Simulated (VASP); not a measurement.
Set up this calculation in VASP 6.6.1, as the native input.

```
Task                   : single point
Functional             : PBE
Potentials or basis    : VASP PAW PBE potentials, release 64 (Ho_3, F), 4f in core
Cutoff                 : 600 eV
k mesh                 : 6 × 6 × 4
Occupations            : gaussian, width 0.1 eV
Spin                   : no spin polarisation
Dipole correction      : no
Further INCAR settings : ALGO = Normal; EDIFF = 1e-06; NBANDS = 28
```

The structure of Ho3F2 lies in POSCAR:

```
Ho3F2
1.0
    3.7942618574      0.0000000000      0.0000000000
   -1.8971309287      3.2859271571      0.0000000000
    0.0000000000      0.0000000000      9.0468221881
Ho F
3 2
Direct
    0.0000000000      0.0000000000      0.0000000000
    0.3333333333      0.6666666667      0.6588787161
    0.6666666667      0.3333333333      0.3411212839
    0.3333333333      0.6666666667     -0.0709817802
    0.6666666667      0.3333333333      1.0709817802
```

The cell was generated, and may not be a known phase.

These files were run (other wordings do the same):

INCAR

```
ALGO     = Normal         # electronic algorithm
EDIFF    = 1E-6           # SCF threshold, eV
ENCUT    = 600            # plane-wave cutoff, eV
GGA      = PE             # functional
GGA_COMPAT= F            
ISIF     = 2              # what is computed and relaxed
ISMEAR   = 0              # smearing method
LASPH    = T              # aspherical terms in the spheres
LCHARG   = F              # write CHGCAR
LMAXMIX  = 6              # l up to which the mixer works
LREAL    = F              # projectors in reciprocal space
LWAVE    = F              # write WAVECAR
NBANDS   = 28             # bands
NELM     = 200            # most SCF steps
PREC     = Accurate       # precision mode
SIGMA    = 0.1            # smearing width, eV
```

KPOINTS

```
k-points
0
Gamma
  6 6 4
```

Potentials or basis: VASP PAW PBE potentials, release 64 (Ho_3, F), 4f in core.

The run is started by

```sh
$ cat potpaw_PBE.64/Ho_3/POTCAR potpaw_PBE.64/F/POTCAR > POTCAR
$ mpirun -np 1 vasp_std > vasp.out
```

It gave:

```json
{
  "Pressure": "0.7 GPa",
  "Largest force": "0.035 eV/Å",
  "Band gap on the k mesh": "zero (an odd number of electrons rules out a gap without spin polarisation)"
}
```

Caveat: spin-orbit coupling is left out, which moves the levels of the heavy elements; the 4f electrons are frozen in the core, so they carry no moment and show no levels; an odd number of electrons without spin polarisation forces a metal; a magnetic or distorted state may lie lower; the run has no spin polarisation.

It took 91 s on 1 thread of AMD EPYC 7R13 Processor (Zen 3), with other jobs on the host, peak memory 0.25 GiB.
